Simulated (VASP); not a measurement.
Write the native input for VASP 6.6.1 that does the following.

| Quantity | Value |
| --- | --- |
| Task | single point |
| Functional | PBE |
| Potentials or basis | VASP PAW PBE potentials, release 64 (In_d, Ge_d, O) |
| Cutoff | 600 eV |
| k mesh | 3 × 3 × 3 |
| Occupations | gaussian, width 0.15 eV |
| Spin | no spin polarisation |
| Dipole correction | no |
| Further INCAR settings | ALGO = Normal; EDIFF = 1e-06; NBANDS = 38 |

The structure of In2GeO3 lies in POSCAR:

```
In2GeO3
1.0
   -2.6354180587      2.6354180587      4.0255065344
    2.6354180587     -2.6354180587      4.0255065344
    2.6354180587      2.6354180587     -4.0255065344
In Ge O
2 1 3
Direct
    0.5000000000      0.0000000000      0.5000000000
    0.0000000000      0.5000000000      0.5000000000
    0.0000000000      0.0000000000      0.0000000000
    0.7500000000      0.2500000000      0.5000000000
    0.2500000000      0.7500000000      0.5000000000
    0.5000000000      0.5000000000      0.0000000000
```

The cell was generated, and may not be a known phase.

The input as run:

INCAR

```
PREC = Accurate
ENCUT = 600
EDIFF = 1E-6
ISMEAR = 0
SIGMA = 0.15
LREAL = F
LASPH = T
NELM = 120
ALGO = Normal
ISIF = 2
LWAVE = F
LCHARG = F
GGA = PE
NBANDS = 38
GGA_COMPAT = F
```

KPOINTS

```
Automatic mesh
0
Gamma
  3 3 3
```

Potentials or basis: VASP PAW PBE potentials, release 64 (In_d, Ge_d, O).

Command:

```sh
$ cat potpaw_PBE.64/In_d/POTCAR potpaw_PBE.64/Ge_d/POTCAR potpaw_PBE.64/O/POTCAR > POTCAR
$ mpirun -np 1 vasp_std > vasp.out
```

Results of the run:

- Pressure: 0.2 GPa
- Band gap on the k mesh: zero (bands 29 and 30 overlap by 0.15 eV)

Caveat: the k points lie up to 0.47 Å⁻¹ apart; spin-orbit coupling is left out, which moves the levels of the heavy elements.

It took 67 s on 1 thread of Intel Xeon 8481C, on a shared host, peak memory 0.33 GiB.
